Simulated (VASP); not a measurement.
A run of VASP 6.6.1:

File INCAR:

```
SYSTEM = MgO
ALGO = Normal
EDIFF = 1E-6
ENCUT = 840
GGA = PE
GGA_COMPAT = .FALSE.
ISIF = 2
ISMEAR = 0
LASPH = .TRUE.
LCHARG = .FALSE.
LDAU = .TRUE.
LDAUJ = 0 0
LDAUL = -1 1
LDAUPRINT = 1
LDAUTYPE = 2
LDAUU = 0 6.8
LREAL = .FALSE.
LWAVE = .FALSE.
NBANDS = 15
NELM = 200
PREC = Accurate
SIGMA = 0.01
```

Contents of KPOINTS:

```
k-points
0
G
  6 6 6
  0 0 0
```

POSCAR

```
MgO
1.0
    2.9380209034      0.0000000000      0.0000000000
   -1.4690104517      2.5444007392      0.0000000000
    0.0000000000      0.0000000000      2.6796800000
Mg O
1 1
Direct
    0.0000000000      0.0000000000      0.0000000000
    0.3333333333      0.6666666667      0.5000000000
```

Potentials or basis: VASP PAW PBE potentials, release 64 (Mg_sv, O).

The run is started by

```console
$ cat potpaw_PBE.64/Mg_sv/POTCAR potpaw_PBE.64/O/POTCAR > POTCAR
$ mpirun -np 1 vasp_std > vasp.out
```

Hardware: 1 thread of AMD EPYC 7R43 64-Core Processor (Zen 3) (shared host).

Problem. Estimate the wall time of this run.

Solution. It took 18 s on 1 thread of AMD EPYC 7R43 64-Core Processor (Zen 3) (shared host), peak memory 0.12 GiB. Counts: scf iterations 12, k points 28.
